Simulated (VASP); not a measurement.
Write the native input for VASP 6.6.1 that does the following.

```
Task                   : single point
Functional             : PBE
Potentials or basis    : VASP PAW PBE potentials, release 64 (H, Mo_sv)
Cutoff                 : 400 eV
k mesh                 : 6 × 6 × 1
Occupations            : gaussian, width 0.1 eV
Spin                   : no spin polarisation
Dipole correction      : yes
Further INCAR settings : ALGO = Normal; EDIFF = 1e-06; NBANDS = 17; NELMDL = -8
```

The structure of MoH4 lies in POSCAR:

```
MoH4
1.0
    3.1053744728      0.0000000000      0.0000000000
    0.0000000000      3.1053744728      0.0000000000
    0.0000000000      0.0000000000     24.8414926000
H Mo
4 1
Direct
    0.6833427294      0.0000000000      0.2882324208
    0.3166572706      0.0000000000      0.2882324208
    0.0000000000      0.6833427294      0.2882324208
    0.0000000000      0.3166572706      0.2882324208
    0.5000000000      0.5000000000      0.3251973015
```

The cell was generated, and may not be a known phase.

One way to write it, as run:

INCAR

```
SYSTEM = MoH4
PREC     = Accurate       ! precision mode
ENCUT    = 400            ! plane-wave cutoff, eV
EDIFF    = 1E-6           ! SCF threshold, eV
ISMEAR   = 0              ! smearing method
SIGMA    = 0.1            ! smearing width, eV
LREAL    = .FALSE.        ! projectors in reciprocal space
LASPH    = .TRUE.         ! aspherical terms in the spheres
NELM     = 120            ! most SCF steps
ALGO     = Normal         ! electronic algorithm
ISIF     = 2              ! what is computed and relaxed
LWAVE    = .FALSE.        ! write WAVECAR
LCHARG   = .TRUE.         ! write CHGCAR
LDIPOL   = .TRUE.       
IDIPOL   = 3            
DIPOL    = 0.5 0.5 0.296
GGA      = PE             ! functional
LELF     = .TRUE.         ! ELF
LVHAR    = .TRUE.       
LVACPOTAV= .TRUE.       
NBANDS   = 17             ! bands
GGA_COMPAT= .FALSE.      
NELMDL   = -8
```

KPOINTS

```
regular mesh
0
G
  6 6 1
  0 0 0
```

Potentials or basis: VASP PAW PBE potentials, release 64 (H, Mo_sv).

Launch:

```bash
$ cat potpaw_PBE.64/H/POTCAR potpaw_PBE.64/Mo_sv/POTCAR > POTCAR
$ mpirun -np 1 vasp_std > vasp.out
```

Results of the run:

* Largest force: 0.083 eV/Å
* Band gap on the k mesh: zero (bands 9 and 10 overlap by 1.69 eV)

Run time: 57 s on 1 thread of Intel Xeon 8481C, on a shared host, peak memory 0.25 GiB.
